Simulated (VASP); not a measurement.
# GaSb (F-43m) in VASP: single point with LDA

Aim: the single point of GaSb with LDA.

Program: VASP 6.6.1. These are calculated values, not measurements. Logs are shortened: lines on timing, memory, paths and dates and some standing lists are left out, and cuts for length are marked.

## 1. The cell of the first run

It takes space group F-43m (No. 216, cubic). The conventional cell has a = 6.049 Å, b = 6.049 Å, c = 6.049 Å, α = 90.00°, β = 90.00°, γ = 90.00°. Ga (site symmetry -43m) has 4 Sb at 2.62 Å within 3.5 Å. Within 3.5 Å of Sb (site symmetry -43m) lie 4 Ga at 2.62 Å.

## 2. Single point, LDA

Contents of INCAR:

```
ALGO     = Normal         # electronic algorithm
EDIFF    = 1E-6           # SCF threshold, eV
ENCUT    = 500            # plane-wave cutoff, eV
GGA_COMPAT= F            
ISIF     = 2              # what is computed and relaxed
ISMEAR   = 0              # smearing method
LASPH    = T              # aspherical terms in the spheres
LCHARG   = F              # write CHGCAR
LREAL    = F              # projectors in reciprocal space
LWAVE    = F              # write WAVECAR
NBANDS   = 16             # bands
NELM     = 120            # most SCF steps
PREC     = Accurate       # precision mode
SIGMA    = 0.1            # smearing width, eV
```

Contents of KPOINTS:

```
k-points
0
Gamma
  12 12 12
```

Contents of POSCAR:

```
GaSb
1.0
    0.0000000000      3.0244648486      3.0244648486
    3.0244648486      0.0000000000      3.0244648486
    3.0244648486      3.0244648486      0.0000000000
Ga Sb
1 1
Direct
    0.0000000000      0.0000000000      0.0000000000
    0.2500000000      0.2500000000      0.2500000000
```

Potentials or basis: VASP PAW LDA potentials, release 64 (Ga_d, Sb).

Started as:

```
cat potpaw_LDA.64/Ga_d/POTCAR potpaw_LDA.64/Sb/POTCAR > POTCAR
mpirun -np 1 vasp_std > vasp.out
```

OUTCAR:

```text
EDIFF = 1E-6
   ENCUT = 500
   ISIF = 2
   ISMEAR = 0
   LASPH = T
   LREAL = F
   NELM = 120
   PREC = Accurate

 ion  position               nearest neighbor table
   1  0.000  0.000  0.000-   2 2.62   2 2.62   2 2.62   2 2.62
   2  0.250  0.250  0.250-   1 2.62   1 2.62   1 2.62   1 2.62

  LATTYP: Found a face centered cubic cell.
 ALAT       =     6.0489296972

  Lattice vectors:

 A1 = (   0.0000000000,   3.0244648486,   3.0244648486)
 A2 = (   3.0244648486,   0.0000000000,   3.0244648486)
 A3 = (   3.0244648486,   3.0244648486,   0.0000000000)

Analysis of symmetry for initial positions (statically):
=====================================================================
 Subroutine PRICEL returns:
 Original cell was already a primitive cell.

 Routine SETGRP: Setting up the symmetry group for a
 face centered cubic supercell.

 Subroutine GETGRP returns: Found 24 space group operations
 (whereof 24 operations were pure point group operations)
 out of a pool of 48 trial point group operations.

The static configuration has the point symmetry T_d .

Analysis of symmetry for dynamics (positions and initial velocities):
=====================================================================
 Subroutine PRICEL returns:
 Original cell was already a primitive cell.

 Routine SETGRP: Setting up the symmetry group for a
 face centered cubic supercell.

 Subroutine GETGRP returns: Found 24 space group operations
 (whereof 24 operations were pure point group operations)
 out of a pool of 48 trial point group operations.

The dynamic configuration has the point symmetry T_d .

 Subroutine INISYM returns: Found 24 space group operations
 (whereof 24 operations are pure point group operations),
 and found     1 'primitive' translations

----------------------------------------------------------------------------------------

                                     Primitive cell

  volume of cell :      55.3319

  direct lattice vectors                    reciprocal lattice vectors
     0.000000000  3.024464849  3.024464849    -0.165318503  0.165318503  0.165318503
     3.024464849  0.000000000  3.024464849     0.165318503 -0.165318503  0.165318503
     3.024464849  3.024464849  0.000000000     0.165318503  0.165318503 -0.165318503

  length of vectors
     4.277239208  4.277239208  4.277239208     0.286340046  0.286340046  0.286340046

  position of ions in fractional coordinates (direct lattice)
     0.000000000  0.000000000  0.000000000
     0.250000000  0.250000000  0.250000000

  ion indices of the primitive-cell ions
   primitive index   ion index
                 1           1
                 2           2

----------------------------------------------------------------------------------------

 KPOINTS: k-points

Automatic generation of k-mesh.
 Grid dimensions read from file:
 generate k-points for:   12   12   12

 Generating k-lattice:

  Cartesian coordinates                     Fractional coordinates (reciprocal lattice)
    -0.013776542  0.013776542  0.013776542     0.083333333  0.000000000  0.000000000
     0.013776542 -0.013776542  0.013776542     0.000000000  0.083333333  0.000000000
     0.013776542  0.013776542 -0.013776542     0.000000000  0.000000000  0.083333333

  Length of vectors
     0.023861670  0.023861670  0.023861670

  Shift w.r.t. Gamma in fractional coordinates (k-lattice)
     0.000000000  0.000000000  0.000000000

 Subroutine IBZKPT returns following result:
 ===========================================

 Found     72 irreducible k-points:

 Following reciprocal coordinates:
            Coordinates               Weight
  0.000000  0.000000  0.000000      1.000000
  0.083333  0.000000  0.000000      8.000000
  0.166667  0.000000  0.000000      8.000000
  0.250000  0.000000  0.000000      8.000000
  0.333333  0.000000  0.000000      8.000000
  0.416667  0.000000  0.000000      8.000000
[... 16 lines left out ...]
  0.500000  0.166667  0.000000     24.000000
 -0.416667  0.166667  0.000000     24.000000
 [... further k-points ...]
   k-points           NKPTS =     72   k-points in BZ     NKDIM =     72   number of bands    NBANDS=     16
   number of dos      NEDOS =    301   number of ions     NIONS =      2
   total plane-waves  NPLWV =  32768
   dimension x,y,z NGX =    32 NGY =   32 NGZ =   32
   dimension x,y,z NGXF=    64 NGYF=   64 NGZF=   64
   ions per type =               1   1
   NGX,Y,Z   is equivalent  to a cutoff of  12.44, 12.44, 12.44 a.u.
   NGXF,Y,Z  is equivalent  to a cutoff of  24.88, 24.88, 24.88 a.u.
 SYSTEM =  unknown system
   PREC   = accura    normal or accurate (medium, high low for compatibility)
   ISTART =      0    job   : 0-new  1-cont  2-samecut
   ICHARG =      2    charge: 1-file 2-atom 10-const
   ISPIN  =      1    spin polarized calculation?
   LNONCOLLINEAR =      F non collinear calculations
   LSORBIT =      F    spin-orbit coupling
   LASPH  =      T    aspherical Exc in radial PAW
   ENCUT  =  500.0 eV  36.75 Ry    6.06 a.u.   7.80  7.80  7.80*2*pi/ulx,y,z
   NELM   =    120;   NELMIN=  2; NELMDL= -5     # of ELM steps
   EDIFF  = 0.1E-05   stopping-criterion for ELM
   LREAL  =      F    real-space projection
   EDIFFG = 0.1E-04   stopping-criterion for IOM
   NSW    =      0    number of steps for IOM
   IBRION =     -1    ionic relax: 0-MD 1-quasi-New 2-CG
   NFREE  =      0    steps in history (QN), initial steepest desc. (CG)
   ISIF   =      2    stress and relaxation
   ISYM   =      2    0-nonsym 1-usesym 2-fastsym
   POTIM  = 0.5000    time-step for ionic-motion
   TEBEG  =    0.0;   TEEND  =   0.0 temperature during run
   PSTRESS=    0.0 pullay stress
   NELECT =      18.0000    total number of electrons
   NUPDOWN=      -1.0000    fix difference up-down
   EMIN   =  10.00;   EMAX   =-10.00  energy-range for DOS
   EFERMI =   0.00;   METHOD = LEGACY
   ISMEAR =     0;   SIGMA  =   0.10  broadening in eV -4-tet -1-fermi 0-gaus
   EFERMI_NEDOS =   21; number of points for ismear=-14 and -15
   IALGO  =     38    algorithm
   IMIX   =      4    mixing-type and parameters
     AMIX     =   0.40;   BMIX     =  1.00
     AMIX_MAG =   1.60;   BMIX_MAG =  1.00
  volume/ion in A,a.u.               =      27.67       186.70
  Fermi-wavevector in a.u.,A,eV,Ry     =   1.125919  2.127678 17.248017  1.267693
  Thomas-Fermi vector in A             =   2.262598
   LORBIT       =      0    0 simple, 1 ext, 2 COOP (PROOUT), +10 PAW based schemes
   GGA     = CA    functional components
   LHFCALC =     F    Hartree Fock is set to
   AEXX    =    0.0000 exact exchange contribution
   IVDW    =     0    specifies the selected vdW correction
   LEPSILON=     F    determine dielectric tensor
   LRPA    =     F    only Hartree local field effects (RPA)
 non-spin polarized calculation
 Gauss-broadening in eV      SIGMA  =   0.10
  energy-cutoff  :      500.00
  volume of cell :       55.33
 maximum number of plane-waves:      1424
   NGX = 15   NGY = 15   NGZ = 15

 number of electron      17.9999989 magnetization

 Free energy of the ion-electron system (eV)
  ---------------------------------------------------
  ext. energy  EPLUGINS =         0.00000000
  ---------------------------------------------------
  free energy    TOTEN  =        -8.67377941 eV

  energy without entropy =       -8.67369875  energy(sigma->0) =       -8.67373908

 E-fermi :   5.1249     XC(G=0):  -9.5442

 val. band max:        5.0353908023   @ k =   0.0000   0.0000   0.0000
 cond. band min:       5.1553771746   @ k =   0.0000   0.0000   0.0000
 fundamental gap:      0.1199863722
 Fermi energy:         5.1248725400

 k-point     1 :       0.0000    0.0000    0.0000
  band No.  band energies     occupation
      1     -10.1784      2.00000
      2     -10.1784      2.00000
      3     -10.1784      2.00000
      4     -10.1237      2.00000
      5     -10.1237      2.00000
      6      -6.7226      2.00000
[... 8 lines left out ...]
     15      13.6574      0.00000
     16      13.6574      0.00000

 k-point     2 :       0.0833    0.0000    0.0000
  band No.  band energies     occupation
      1     -10.1806      2.00000
      2     -10.1775      2.00000
      3     -10.1775      2.00000
      4     -10.1239      2.00000
      5     -10.1239      2.00000
      6      -6.6481      2.00000
[... 8 lines left out ...]
     15      13.1044      0.00000
     16      13.1044      0.00000

 k-point     3 :       0.1667    0.0000    0.0000
  band No.  band energies     occupation
      1     -10.1865      2.00000
      2     -10.1750      2.00000
      3     -10.1750      2.00000
      4     -10.1241      2.00000
      5     -10.1241      2.00000
      6      -6.4290      2.00000
[... 8 lines left out ...]
     15      12.6167      0.00000
     16      12.6167      0.00000

 k-point     4 :       0.2500    0.0000    0.0000
  band No.  band energies     occupation
      1     -10.1944      2.00000
      2     -10.1719      2.00000
      3     -10.1719      2.00000
      4     -10.1243      2.00000
      5     -10.1243      2.00000
      6      -6.0805      2.00000
[... 8 lines left out ...]
     15      12.5985      0.00000
     16      12.5985      0.00000

 k-point     5 :       0.3333    0.0000    0.0000
  band No.  band energies     occupation
      1     -10.2022      2.00000
      2     -10.1690      2.00000
      3     -10.1690      2.00000
      4     -10.1241      2.00000
      5     -10.1241      2.00000
      6      -5.6420      2.00000
[... 8 lines left out ...]
     15      13.1367      0.00000
     16      13.1367      0.00000

 k-point     6 :       0.4167    0.0000    0.0000
  band No.  band energies     occupation
      1     -10.2079      2.00000
      2     -10.1671      2.00000
      3     -10.1671      2.00000
      4     -10.1237      2.00000
      5     -10.1237      2.00000
      6      -5.2133      2.00000
[... 8 lines left out ...]
     15      14.0954      0.00000
     16      14.0954      0.00000

 k-point     7 :       0.5000    0.0000    0.0000
  band No.  band energies     occupation
      1     -10.2099      2.00000
      2     -10.1665      2.00000
      3     -10.1665      2.00000
      4     -10.1236      2.00000
      5     -10.1236      2.00000
      6      -5.0132      2.00000
[... 8 lines left out ...]
     15      14.9582      0.00000
     16      14.9582      0.00000

 k-point     8 :       0.0833    0.0833    0.0000
  band No.  band energies     occupation
      1     -10.1824      2.00000
      2     -10.1767      2.00000
      3     -10.1767      2.00000
      4     -10.1244      2.00000
      5     -10.1234      2.00000
      6      -6.6232      2.00000
[... 8 lines left out ...]
     15      12.4178      0.00000
     16      13.7455      0.00000

 k-point     9 :       0.1667    0.0833    0.0000
  band No.  band energies     occupation
      1     -10.1873      2.00000
      2     -10.1746      2.00000
      3     -10.1742      2.00000
      4     -10.1251      2.00000
      5     -10.1233      2.00000
      6      -6.4518      2.00000
[... 8 lines left out ...]
     15      12.0557      0.00000
     16      13.4048      0.00000
[... 172 lines left out ...]
 k-point    19 :       0.1667    0.1667    0.0000
  band No.  band energies     occupation
      1     -10.1925      2.00000
      2     -10.1717      2.00000
      3     -10.1717      2.00000
      4     -10.1265      2.00000
      5     -10.1227      2.00000
      6      -6.3289      2.00000
[... 8 lines left out ...]
     15      12.5119      0.00000
     16      14.0099      0.00000

 k-point    20 :       0.2500    0.1667    0.0000
  band No.  band energies     occupation
      1     -10.1989      2.00000
      2     -10.1688      2.00000
      3     -10.1684      2.00000
      4     -10.1278      2.00000
      5     -10.1223      2.00000
      6      -6.0675      2.00000
[... 8 lines left out ...]
     15      13.3177      0.00000
     16      13.9708      0.00000

 k-point    21 :       0.3333    0.1667    0.0000
  band No.  band energies     occupation
      1     -10.2053      2.00000
      2     -10.1665      2.00000
      3     -10.1653      2.00000
      4     -10.1284      2.00000
      5     -10.1221      2.00000
      6      -5.6890      2.00000
[... 8 lines left out ...]
     15      13.6790      0.00000
     16      14.2171      0.00000

 k-point    22 :       0.4167    0.1667    0.0000
  band No.  band energies     occupation
      1     -10.2104      2.00000
      2     -10.1648      2.00000
      3     -10.1631      2.00000
      4     -10.1281      2.00000
      5     -10.1223      2.00000
      6      -5.2465      2.00000
[... 8 lines left out ...]
     15      14.3077      0.00000
     16      14.9311      0.00000

 k-point    23 :       0.5000    0.1667    0.0000
  band No.  band energies     occupation
      1     -10.2132      2.00000
      2     -10.1640      2.00000
      3     -10.1623      2.00000
      4     -10.1270      2.00000
      5     -10.1229      2.00000
      6      -4.8747      2.00000
[... 8 lines left out ...]
     15      14.8575      0.00000
     16      14.9977      0.00000

 k-point    24 :      -0.4167    0.1667    0.0000
  band No.  band energies     occupation
      1     -10.2130      2.00000
      2     -10.1640      2.00000
      3     -10.1629      2.00000
      4     -10.1257      2.00000
      5     -10.1240      2.00000
      6      -4.8125      2.00000
[... 8 lines left out ...]
     15      13.7295      0.00000
     16      14.1594      0.00000

 [... further k-points ...]

------------------------ aborting loop because EDIFF is reached ----------------------------------------

  FORCE on cell =-STRESS in cart. coord.  units (eV):
  Direction    XX          YY          ZZ          XY          YZ          ZX
  --------------------------------------------------------------------------------------
  -------------------------------------------------------------------------------------
  Total        0.0646138      0.0646138      0.0646138      0.0000000      0.0000000      0.0000000
  in kB        1.8709431      1.8709431      1.8709431      0.0000000      0.0000000      0.0000000
  external PRESSURE =       1.8709431 kB  Pullay stress =       0.0000000 kB

 VOLUME and BASIS-vectors are now :
 -----------------------------------------------------------------------------
  energy-cutoff  :      500.00
  volume of cell :       55.33
      direct lattice vectors                 reciprocal lattice vectors
     0.000000000  3.024464849  3.024464849    -0.165318503  0.165318503  0.165318503
     3.024464849  0.000000000  3.024464849     0.165318503 -0.165318503  0.165318503
     3.024464849  3.024464849  0.000000000     0.165318503  0.165318503 -0.165318503

 POSITION                                       TOTAL-FORCE (eV/Angst)
 -----------------------------------------------------------------------------------
      0.00000      0.00000      0.00000        -0.000000     -0.000000     -0.000000
      1.51223      1.51223      1.51223         0.000000      0.000000      0.000000
 -----------------------------------------------------------------------------------
    total drift:                                0.000000      0.000000      0.000001

  FREE ENERGIE OF THE ION-ELECTRON SYSTEM (eV)
  ---------------------------------------------------
  free  energy   TOTEN  =        -8.6737794061 eV

  energy  without entropy=       -8.6736987514  energy(sigma->0) =       -8.67373908
```

Run time: 34 s. Hardware: 1 thread of Intel Xeon (Emerald Rapids), shared host; peak memory 0.19 GiB.

What came out:

```yaml
Free_energy: -8.6738 eV
Pressure: 0.2 GPa
Band_gap_on_the_k_mesh: 0.12 eV
```

Caveat: semilocal functionals underestimate gaps, and a narrow one can read as zero; spin-orbit coupling is left out, which moves the levels of the heavy elements.
